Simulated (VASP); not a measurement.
A run of VASP 6.6.1 is set up as follows.

Contents of INCAR:

```
SYSTEM = Sc3GeB
PREC = Accurate
ENCUT = 500
EDIFF = 1E-6
ISMEAR = 1
SIGMA = 0.0343
LREAL = .FALSE.
LASPH = .TRUE.
NELM = 120
ALGO = Normal
ISIF = 2
LWAVE = .FALSE.
LCHARG = .FALSE.
GGA = CA
NBANDS = 33
GGA_COMPAT = .FALSE.
```

File KPOINTS:

```
Automatic mesh
0
Gamma
  4 4 4
  0 0 0.5
```

File POSCAR:

```
Sc3GeB
1.0
    4.5082629400     -0.0904131900      0.0241854900
   -0.0904131900      4.3910626300     -0.0906026200
    0.0241854900     -0.0906026200      4.4706571900
Sc Ge B
3 1 1
Direct
    0.9912280000      0.4783340000      0.4741960000
    0.5152160000      0.0088250000      0.4851400000
    0.4770670000      0.5044710000      0.0378240000
    0.0072930000      0.9654370000      0.9871540000
    0.5051320000      0.5223250000      0.5055320000
```

Potentials or basis: VASP PAW LDA potentials, release 64 (Sc_sv, Ge_d, B).

Command:

```bash
$ cat potpaw_LDA.64/Sc_sv/POTCAR potpaw_LDA.64/Ge_d/POTCAR potpaw_LDA.64/B/POTCAR > POTCAR
$ mpirun -np 1 vasp_std > vasp.out
```

(1) Predict the band gap on the k mesh.

(2) Estimate the largest force.

(3) Estimate the pressure.

Results:

(1) 0.04 eV (least direct gap 0.16 eV).

(2) 2.959 eV/Å.

(3) 2.8 GPa.

Caveat: the stress differs along the axes, from 0 to 6 GPa; a shifted mesh leaves out Γ, where band edges can lie; forces of over 1 eV/Å act on the atoms, so gaps and moduli don't describe the material at rest.

Cost: the LDA single point behind this (5 atoms in its input) needed 2 min (wall time) on one MPI rank of Intel Xeon 8481C. The host was shared with other jobs.
